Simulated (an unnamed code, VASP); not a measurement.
CsLiGe2S4 in VASP and in the unnamed code

File INCAR:

```
  PREC = Accurate
  ENCUT = 520
  EDIFF = 1E-7
  ISMEAR = 0
  SIGMA = 0.1
  LREAL = False
  LASPH = True
  NELM = 60
  ALGO = Fast
  ISIF = 2
  LWAVE = False
  LCHARG = False
  GGA = PE
  NBANDS = 42
```

The input KPOINTS:

```
Automatic mesh
0
Gamma
  4 4 2
```

File POSCAR:

```
CsLiGe2S4
1.0
    4.5540000000      0.0000000000      0.0000000000
    0.0000000000      4.5540000000      0.0000000000
    0.0000000000      0.0000000000      8.7119938000
Cs Li Ge S
1 1 2 4
Direct
    0.5000000000      0.5000000000      0.0000000000
    0.5000000000      0.5000000000      0.5000000000
    0.0000000000      0.0000000000      0.7500000000
    0.0000000000      0.0000000000      0.2500000000
    0.5000000000      0.0000000000      0.7500000000
    0.0000000000      0.5000000000      0.7500000000
    0.5000000000      0.0000000000      0.2500000000
    0.0000000000      0.5000000000      0.2500000000
```

Input for the unnamed code:

```yaml
crystal:
  lattice:
    - [4.554, 0.0, 0.0]
    - [0.0, 4.554, 0.0]
    - [0.0, 0.0, 8.7119938]
  atoms:
    - { symbol: Cs, position: [0.5, 0.5, 0.0] }
    - { symbol: Li, position: [0.5, 0.5, 0.5] }
    - { symbol: Ge, position: [0.0, 0.0, 0.75] }
    - { symbol: Ge, position: [0.0, 0.0, 0.25] }
    - { symbol: S, position: [0.5, 0.0, 0.75] }
    - { symbol: S, position: [0.0, 0.5, 0.75] }
    - { symbol: S, position: [0.5, 0.0, 0.25] }
    - { symbol: S, position: [0.0, 0.5, 0.25] }
basis:
  ecutwfc: 420
kpoints:
  mp_grid: { grid: [4, 4, 2] }
hamiltonian:
  xc: pbe
scf:
  occupations: { method: gaussian, width: 0.1 }
  lower_state_search: "off"
output:
  forces: true
  stress: true
  eigenvalues: true
```

Alike in both runs: task single point; functional PBE; k mesh 4 × 4 × 2; occupations gaussian, width 0.1 eV; no spin polarisation.

|  | VASP | unnamed code |
| --- | --- | --- |
| version | VASP 6.6.1 | unnamed code |
| potentials or method | VASP PAW PBE potentials, release 64 (Cs_sv, Li_sv, Ge_d, S) | scalar-relativistic, plane waves, PAW |
| plane-wave cutoff (eV) | 520 | 420 |
| valence electrons in the cell | 64 | 64 |

|  | VASP | unnamed code | unnamed code less VASP |
| --- | --- | --- | --- |
| gap on the k mesh at the Fermi level (eV) | none | none | - |
| rms of the force components (eV/Å) | 0.473 | 0.467 | -0.0066 |

Atom by atom the forces differ by 0.007 eV/Å (rms over components). A gap of «none» marks a metal or a gap that the smearing closes.

The k mesh is coarse, so the values compare programs but aren't converged. Spin-orbit coupling is off throughout. Noted on VASP's run: the cutoff is under 1.25 times that of the potentials, so the pressure is a little rough.

Cost of the runs:

|  | VASP | unnamed code |
| --- | --- | --- |
| wall time | not given | 8.1 s |
| run on | 1 core | 1 thread |
| processor | virtual AMD Turin | Arm Neoverse V1 |
| launch command | `mpirun -np 1 vasp_std > vasp.out` | `dft run input.yaml --threads 1 --pin off --max-ram 2048MiB --backend cpu --events-out ev --progress --plain --runs-dir out` |

Each run was timed once on a host shared with other jobs, which can slow it. A run may also have computed things that aren't shown. The unnamed code was a development build. These times show the scale of the cost.
